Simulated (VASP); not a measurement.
Crystal: Cr.

```xyz
2
Lattice="-2.3090 2.3090 1.2596 2.3090 -2.3090 1.2596 2.3090 2.3090 -1.2596" Properties=species:S:1:pos:R:3 pbc="T T T"
Cr    0.0000    0.0000    0.0000
Cr    0.0000    2.3090    0.6298
```

| Item | Value |
| --- | --- |
| Program | VASP 6.6.1 |
| Task | relaxation of cell and atoms |
| Functional | r2SCAN |
| Potentials or basis | VASP PAW PBE potentials, release 64 (Cr_pv) |
| Cutoff | 600 eV |
| k mesh | 8 × 8 × 8 |
| Occupations | gaussian, width 0.1 eV |
| Spin | no spin polarisation |

At the start: pressure -18.5 GPa; volume 13.43 Å³/atom.

Problem. Where does the relaxation end?

Solution. Over 5 steps the energy falls by 83.5 meV/atom and the volume is 12.11 Å³/atom (-9.9 %); space group I4_1/amd (No. 141, to 0.05 Å).

The path:
```tsv
step	energy change (eV)	largest force (eV/Å)	pressure (GPa)	volume (Å³)
1	0.0000	0.0000	-18.51	26.86
2	0.1494	0.0000	38.18	21.27
3	-0.1665	0.0000	-1.06	24.31
4	-0.1667	0.0000	0.21	24.21
5	-0.1670	0.0000	0.21	24.21
```

Final structure:
```cif
data_structure
_symmetry_space_group_name_H-M 'P 1'
_symmetry_Int_Tables_number 1
_cell_length_a 3.3769
_cell_length_b 3.3769
_cell_length_c 3.3769
_cell_angle_alpha 97.515
_cell_angle_beta 97.515
_cell_angle_gamma 137.598
_cell_volume 24.21
loop_
_atom_site_label
_atom_site_type_symbol
_atom_site_fract_x
_atom_site_fract_y
_atom_site_fract_z
_atom_site_occupancy
Cr1 Cr 0.00000 0.00000 0.00000 1
Cr2 Cr 0.75000 0.25000 0.50000 1
```

Caveat: the PAW data sets were made with another functional, which shifts forces and pressure a little; the run has no spin polarisation.

Timing: the r2SCAN cell relaxation behind this (2 atoms in its input) took 4.3 min of wall time on one MPI rank of Intel Xeon 6975P-C (Granite Rapids). Launch command: `mpirun -np 1 vasp_std > vasp.out`. The host was shared with other jobs.
